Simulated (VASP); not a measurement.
# Si16H4F in VASP: single point with PBE

Aim: the single point of Si16H4F with PBE.

Program: VASP 6.6.1. These are calculated values, not measurements. Logs are shortened: lines on timing, memory, paths and dates and some standing lists are left out, and cuts for length are marked.

## 1. The cell of the first run

The cell holds a slab with vacuum, 21 atoms: a = 7.679 Å, b = 7.679 Å, c = 17.419 Å, α = 90.00°, β = 90.00°, γ = 60.00°.

## 2. Single point, PBE, collinear spin

The input, INCAR:

```
SYSTEM = Si16H4F
PREC     = Accurate       ! precision mode
ENCUT    = 520            ! plane-wave cutoff, eV
EDIFF    = 1E-7           ! SCF threshold, eV
ISMEAR   = -1             ! smearing method
SIGMA    = 0.02           ! smearing width, eV
LREAL    = Auto         
LASPH    = .TRUE.         ! aspherical terms in the spheres
NELM     = 150            ! most SCF steps
ALGO     = Normal         ! electronic algorithm
ISIF     = 2              ! what is computed and relaxed
LWAVE    = .FALSE.        ! write WAVECAR
LCHARG   = .FALSE.        ! write CHGCAR
ISPIN    = 2              ! spin polarisation
MAGMOM   = 0 0 0 0 0 0 0 0 0 0 0 0 0 0 0 0 0 0 0 0 1 ! initial moments
LORBIT   = 11             ! projections on sites
GGA      = PE             ! functional
NBANDS   = 58             ! bands
```

The input, KPOINTS:

```
regular mesh
0
G
  2 2 1
  0 0 0
```

The input, POSCAR:

```
Si16H4F
1.0
    7.6791800000      0.0000000000      0.0000000000
    3.8395900000      6.6503650000      0.0000000000
    0.0000000000      0.0000000000     17.4187650000
H Si F
4 16 1
Direct
    0.1666667000      0.1666667000      0.0574094000
    0.6666667000      0.1666667000      0.0574094000
    0.1666667000      0.6666667000      0.0574094000
    0.6666667000      0.6666667000      0.0574094000
    0.1666667000      0.1666667000      0.1435234000
    0.6666667000      0.1666667000      0.1435234000
    0.1666667000      0.6666667000      0.1435234000
    0.6666667000      0.6666667000      0.1435234000
   -0.1664253086      0.3329060465      0.1871531903
    0.3333950830      0.3332258080      0.1873288273
   -0.1664113157      0.8336448774      0.1870907456
    0.3328912512      0.8336111859      0.1871873390
   -0.1681162654      0.3366279870      0.3232418938
    0.3320762659      0.3361328948      0.3236760769
   -0.1682332806      0.8357410203      0.3230965560
    0.3325821149      0.8358548839      0.3232590407
   -0.0013900603      0.0027739494      0.3666659171
    0.4987219723      0.0028872767      0.3638480443
   -0.0013041967      0.5030682326      0.3641073723
    0.4985621976      0.5030265316      0.3640804822
    0.9986043017      1.0019732936      0.4605920900
```

Potentials or basis: VASP PAW PBE potentials, release 64 (H, Si, F).

Started as:

```console
cat potpaw_PBE.64/H/POTCAR potpaw_PBE.64/Si/POTCAR potpaw_PBE.64/F/POTCAR > POTCAR
mpirun -np 1 vasp_std > vasp.out
```

OUTCAR:

```text
SYSTEM = Si16H4F
   PREC = Accurate
   ENCUT = 520
   EDIFF = 1E-7
   ISMEAR = -1
   LREAL = Auto
   LASPH = .TRUE.
   NELM = 150
   ISIF = 2
   ISPIN = 2
   LORBIT = 11
   GGA = PE

 ion  position               nearest neighbor table
   1  0.167  0.167  0.057-   5 1.50
   2  0.667  0.167  0.057-   6 1.50
   3  0.167  0.667  0.057-   7 1.50
   4  0.667  0.667  0.057-   8 1.50
   5  0.167  0.167  0.144-   1 1.50  12 2.34   9 2.34  10 2.34
   6  0.667  0.167  0.144-   2 1.50  11 2.34   9 2.34  10 2.34
   7  0.167  0.667  0.144-   3 1.50  11 2.34  12 2.34  10 2.35
   8  0.667  0.667  0.144-   4 1.50   9 2.35  12 2.35  11 2.35
   9  0.834  0.333  0.187-   5 2.34   6 2.34   8 2.35  13 2.37
  10  0.333  0.333  0.187-   6 2.34   5 2.34   7 2.35  14 2.38
  11  0.834  0.834  0.187-   6 2.34   7 2.34   8 2.35  15 2.37
  12  0.333  0.834  0.187-   5 2.34   7 2.34   8 2.35  16 2.37
  13  0.832  0.337  0.323-  19 2.33  20 2.33  17 2.35   9 2.37
  14  0.332  0.336  0.324-  18 2.32  20 2.33  19 2.33  10 2.38
  15  0.832  0.836  0.323-  19 2.32  18 2.33  17 2.35  11 2.37
  16  0.333  0.836  0.323-  20 2.32  18 2.33  17 2.35  12 2.37
  17  0.999  0.003  0.367-  21 1.64  13 2.35  16 2.35  15 2.35
  18  0.499  0.003  0.364-  14 2.32  16 2.33  15 2.33
  19  0.999  0.503  0.364-  15 2.32  14 2.33  13 2.33
  20  0.499  0.503  0.364-  16 2.32  14 2.33  13 2.33
  21  0.999  0.002  0.461-  17 1.64

  LATTYP: Found a hexagonal cell.
 ALAT       =     7.6791800344
 C/A-ratio  =     2.2683105386

  Lattice vectors:

 A1 = (  -3.8395900000,  -6.6503650000,   0.0000000000)
 A2 = (   7.6791800000,   0.0000000000,   0.0000000000)
 A3 = (   0.0000000000,   0.0000000000,  17.4187650000)

Analysis of symmetry for initial positions (statically):
=====================================================================
 Subroutine PRICEL returns:
 Original cell was already a primitive cell.

 Routine SETGRP: Setting up the symmetry group for a
 hexagonal supercell.

 Subroutine GETGRP returns: Found  1 space group operations
 (whereof  1 operations were pure point group operations)
 out of a pool of 24 trial point group operations.

The static configuration has the point symmetry C_1 .

Analysis of symmetry for dynamics (positions and initial velocities):
=====================================================================
 Subroutine PRICEL returns:
 Original cell was already a primitive cell.

 Routine SETGRP: Setting up the symmetry group for a
 hexagonal supercell.

 Subroutine GETGRP returns: Found  1 space group operations
 (whereof  1 operations were pure point group operations)
 out of a pool of 24 trial point group operations.

The dynamic configuration has the point symmetry C_1 .

Analysis of structural, dynamic, and magnetic symmetry:
=====================================================================
 Subroutine PRICEL returns:
 Original cell was already a primitive cell.

 Routine SETGRP: Setting up the symmetry group for a
 hexagonal supercell.

 Subroutine GETGRP returns: Found  1 space group operations
 (whereof  1 operations were pure point group operations)
 out of a pool of 24 trial point group operations.

The overall configuration has the point symmetry C_1 .

 Subroutine INISYM returns: Found  1 space group operations
 (whereof  1 operations are pure point group operations),
 and found     1 'primitive' translations

----------------------------------------------------------------------------------------

                                     Primitive cell

  volume of cell :     889.5650

  direct lattice vectors                    reciprocal lattice vectors
     7.679180000  0.000000000  0.000000000     0.130222237 -0.075183843  0.000000000
     3.839590000  6.650365000  0.000000000     0.000000000  0.150367687  0.000000000
     0.000000000  0.000000000 17.418765000     0.000000000  0.000000000  0.057409351

  length of vectors
     7.679180000  7.679180034 17.418765000     0.150367687  0.150367687  0.057409351

  position of ions in fractional coordinates (direct lattice)
     0.166666700  0.166666700  0.057409400
     0.666666700  0.166666700  0.057409400
[... 77 lines left out ...]
   number of dos      NEDOS =    301   number of ions     NIONS =     21
   total plane-waves  NPLWV = 504000
   dimension x,y,z NGX =    60 NGY =   60 NGZ =  140
   dimension x,y,z NGXF=   120 NGYF=  120 NGZF=  280
   ions per type =               4  16   1
   NGX,Y,Z   is equivalent  to a cutoff of  12.99, 12.99, 13.36 a.u.
   NGXF,Y,Z  is equivalent  to a cutoff of  25.98, 25.98, 26.72 a.u.
 SYSTEM =  Si16H4F
   PREC   = accura    normal or accurate (medium, high low for compatibility)
   ISTART =      0    job   : 0-new  1-cont  2-samecut
   ICHARG =      2    charge: 1-file 2-atom 10-const
   ISPIN  =      2    spin polarized calculation?
   LNONCOLLINEAR =      F non collinear calculations
   LSORBIT =      F    spin-orbit coupling
   LASPH  =      T    aspherical Exc in radial PAW
   ENCUT  =  520.0 eV  38.22 Ry    6.18 a.u.  14.28 14.28 32.39*2*pi/ulx,y,z
   NELM   =    150;   NELMIN=  2; NELMDL= -5     # of ELM steps
   EDIFF  = 0.1E-06   stopping-criterion for ELM
   LREAL  =      T    real-space projection
   EDIFFG = 0.1E-05   stopping-criterion for IOM
   NSW    =      0    number of steps for IOM
   IBRION =     -1    ionic relax: 0-MD 1-quasi-New 2-CG
   NFREE  =      0    steps in history (QN), initial steepest desc. (CG)
   ISIF   =      2    stress and relaxation
   ISYM   =      2    0-nonsym 1-usesym 2-fastsym
   POTIM  = 0.5000    time-step for ionic-motion
   TEBEG  =    0.0;   TEEND  =   0.0 temperature during run
   PSTRESS=    0.0 pullay stress
   NELECT =      75.0000    total number of electrons
   NUPDOWN=      -1.0000    fix difference up-down
   EMIN   =  10.00;   EMAX   =-10.00  energy-range for DOS
   EFERMI =   0.00;   METHOD = LEGACY
   ISMEAR =    -1;   SIGMA  =   0.02  broadening in eV -4-tet -1-fermi 0-gaus
   EFERMI_NEDOS =   21; number of points for ismear=-14 and -15
   IALGO  =     38    algorithm
   IMIX   =      4    mixing-type and parameters
     AMIX     =   0.40;   BMIX     =  1.00
     AMIX_MAG =   1.60;   BMIX_MAG =  1.00
  volume/ion in A,a.u.               =      42.36       285.86
  Fermi-wavevector in a.u.,A,eV,Ry     =   0.717854  1.356547  7.011274  0.515314
  Thomas-Fermi vector in A             =   1.806641
   LORBIT       =     11    0 simple, 1 ext, 2 COOP (PROOUT), +10 PAW based schemes
   GGA     = PE    functional components
   LHFCALC =     F    Hartree Fock is set to
   AEXX    =    0.0000 exact exchange contribution
   IVDW    =     0    specifies the selected vdW correction
   LEPSILON=     F    determine dielectric tensor
   LRPA    =     F    only Hartree local field effects (RPA)
 spin polarized calculation
  energy-cutoff  :      520.00
  volume of cell :      889.57
 maximum number of plane-waves:     23990
 NGX is ok and might be reduce to    60

 number of electron      75.0000003 magnetization       3.0000004

 Free energy of the ion-electron system (eV)
  ---------------------------------------------------
  ext. energy  EPLUGINS =         0.00000000
  ---------------------------------------------------
  free energy    TOTEN  =      -100.73451486 eV

  energy without entropy =     -100.73451475  energy(sigma->0) =     -100.73451481

 E-fermi :  -0.7767     XC(G=0):  -4.4113

 val. band max:       -1.0882349048   @ k =   0.0000   0.0000   0.0000
 cond. band min:      -0.4823136727   @ k =   0.0000   0.0000   0.0000
 fundamental gap:      0.6059212321
 Fermi energy:        -0.7767109388

 spin component 1

 k-point     1 :       0.0000    0.0000    0.0000
  band No.  band energies     occupation
      1     -25.6347      1.00000
      2     -12.4271      1.00000
      3     -11.2720      1.00000
      4     -10.2547      1.00000
      5     -10.2435      1.00000
      6     -10.2331      1.00000
[... 197 lines left out ...]
     48       2.5517      0.00000
     49       2.8465      0.00000
 Fermi energy:        -0.7767109388

 spin component 2

 k-point     1 :       0.0000    0.0000    0.0000
  band No.  band energies     occupation
      1     -25.6309      1.00000
      2     -12.2989      1.00000
      3     -11.1540      1.00000
      4     -10.1439      1.00000
      5     -10.1184      1.00000
      6     -10.1094      1.00000
[... 197 lines left out ...]
     48       2.7435      0.00000
     49       3.0142      0.00000
 [bands above 49 left out]

------------------------ aborting loop because EDIFF is reached ----------------------------------------

  FORCE on cell =-STRESS in cart. coord.  units (eV):
  Direction    XX          YY          ZZ          XY          YZ          ZX
  --------------------------------------------------------------------------------------
  -------------------------------------------------------------------------------------
  Total        6.7357347      6.8359367      0.6751958     -0.0085083     -0.2098534     -0.0105598
  in kB       12.1315939     12.3120658      1.2160813     -0.0153241     -0.3779626     -0.0190191
  external PRESSURE =       8.5532470 kB  Pullay stress =       0.0000000 kB

 VOLUME and BASIS-vectors are now :
 -----------------------------------------------------------------------------
  energy-cutoff  :      520.00
  volume of cell :      889.57
      direct lattice vectors                 reciprocal lattice vectors
     7.679180000  0.000000000  0.000000000     0.130222237 -0.075183843  0.000000000
     3.839590000  6.650365000  0.000000000     0.000000000  0.150367687  0.000000000
     0.000000000  0.000000000 17.418765000     0.000000000  0.000000000  0.057409351

 POSITION                                       TOTAL-FORCE (eV/Angst)
 -----------------------------------------------------------------------------------
      1.91980      1.10839      1.00000         0.001265      0.005750     -0.073593
      5.75939      1.10839      1.00000        -0.000232      0.006871     -0.073688
      3.83959      4.43358      1.00000         0.001400      0.005498     -0.073836
      7.67918      4.43358      1.00000        -0.001158      0.005884     -0.038821
      1.91980      1.10839      2.50000         0.021540      0.007786      0.033090
      5.75939      1.10839      2.50000        -0.017732      0.014220      0.030956
[... 13 lines left out ...]
      5.75996      3.34531      6.34183         0.030113     -0.021239      0.015303
      7.67604      0.01312      8.02295        -0.000009      0.002733      0.174634
 -----------------------------------------------------------------------------------
    total drift:                               -0.003205     -0.020187     -0.007304

  FREE ENERGIE OF THE ION-ELECTRON SYSTEM (eV)
  ---------------------------------------------------
  free  energy   TOTEN  =      -100.7345148621 eV

  energy  without entropy=     -100.7345147516  energy(sigma->0) =     -100.73451481

 total charge

# of ion       s       p       d       tot
------------------------------------------
    1        0.557   0.014   0.000   0.571
    2        0.557   0.014   0.000   0.571
    3        0.557   0.014   0.000   0.571
    4        0.557   0.014   0.000   0.571
    5        0.737   0.979   0.000   1.716
    6        0.737   0.979   0.000   1.716
[... 13 lines left out ...]
   20        0.776   0.892   0.000   1.668
   21        1.745   4.372   0.000   6.118
--------------------------------------------------
tot         15.927  19.578   0.000  35.504

 magnetization (x)

# of ion       s       p       d       tot
------------------------------------------
    1        0.009   0.000   0.000   0.009
    2        0.009   0.000   0.000   0.009
    3        0.009   0.000   0.000   0.009
    4        0.003  -0.000   0.000   0.003
    5        0.006   0.015   0.000   0.021
    6        0.006   0.015   0.000   0.021
[... 13 lines left out ...]
   20        0.037   0.207   0.000   0.243
   21       -0.000   0.002   0.000   0.002
--------------------------------------------------
tot          0.200   0.824   0.000   1.024
```

Run time: 17 min. Hardware: 1 thread of Intel Xeon 6975P-C (Granite Rapids), shared host; peak memory 1.5 GiB.

What came out:

- Free energy: -100.7345 eV
- Largest force: 0.191 eV/Å
- Band gap on the k mesh: 0.61 eV
- Net moment: 3.00 μB per cell
- Site moments: H +0.01, +0.00 (each value once); Si +0.02, -0.00, +0.04, +0.06, +0.01, +0.24 (each value once); F +0.00 μB
- Valence electrons inside the program's atomic spheres: H 0.57; Si 1.72, 1.71, 1.70, 1.69, 1.64, 1.67 (each value once); F 6.12

Forces on the atoms (eV/Å):
```
H    0.001  0.006 -0.074
H    0.000  0.007 -0.074
H    0.001  0.005 -0.074
H   -0.001  0.006 -0.039
Si   0.022  0.008  0.033
Si  -0.018  0.014  0.031
Si   0.008 -0.034  0.034
Si   0.003 -0.001  0.150
Si  -0.001  0.001 -0.003
Si  -0.001  0.028 -0.014
Si   0.006  0.010 -0.008
Si  -0.018  0.016 -0.009
Si  -0.005  0.000  0.021
Si   0.000  0.006 -0.035
Si   0.008  0.005  0.012
Si  -0.004  0.000  0.004
Si  -0.002  0.000 -0.191
Si  -0.001 -0.036  0.032
Si  -0.028 -0.022  0.013
Si   0.030 -0.021  0.015
F    0.000  0.003  0.175
```

Levels at points of the mesh, in eV from the valence-band top:
Spin up:
| k point | band 37 | band 38 | band 39 | band 40 | band 41 | band 42 |
| --- | --- | --- | --- | --- | --- | --- |
| (0.00, 0.00, 0.00) | -0.09 | -0.09 | 0.00 | 1.28 | 1.31 | 1.31 |
| (0.50, 0.00, 0.00) | -0.27 | -0.12 | -0.01 | 1.78 | 1.92 | 2.58 |
| (0.50, 0.50, 0.00) | -0.27 | -0.12 | -0.02 | 1.78 | 1.91 | 2.58 |
| (0.00, 0.50, 0.00) | -0.26 | -0.11 | -0.02 | 1.78 | 1.92 | 2.59 |
Spin down:
| k point | band 33 | band 34 | band 35 | band 36 | band 37 | band 38 | band 39 | band 40 |
| --- | --- | --- | --- | --- | --- | --- | --- | --- |
| (0.00, 0.00, 0.00) | -0.63 | -0.62 | -0.01 | 0.00 | 0.61 | 0.61 | 0.84 | 1.36 |
| (0.50, 0.00, 0.00) | -1.61 | -1.57 | -0.80 | -0.75 | 0.83 | 0.85 | 0.88 | 1.89 |
| (0.50, 0.50, 0.00) | -1.61 | -1.57 | -0.80 | -0.75 | 0.83 | 0.85 | 0.88 | 1.89 |
| (0.00, 0.50, 0.00) | -1.61 | -1.57 | -0.80 | -0.75 | 0.84 | 0.85 | 0.88 | 1.89 |

Caveat: the k points lie up to 0.47 Å⁻¹ apart; there is no dipole correction, which matters where the two faces differ.
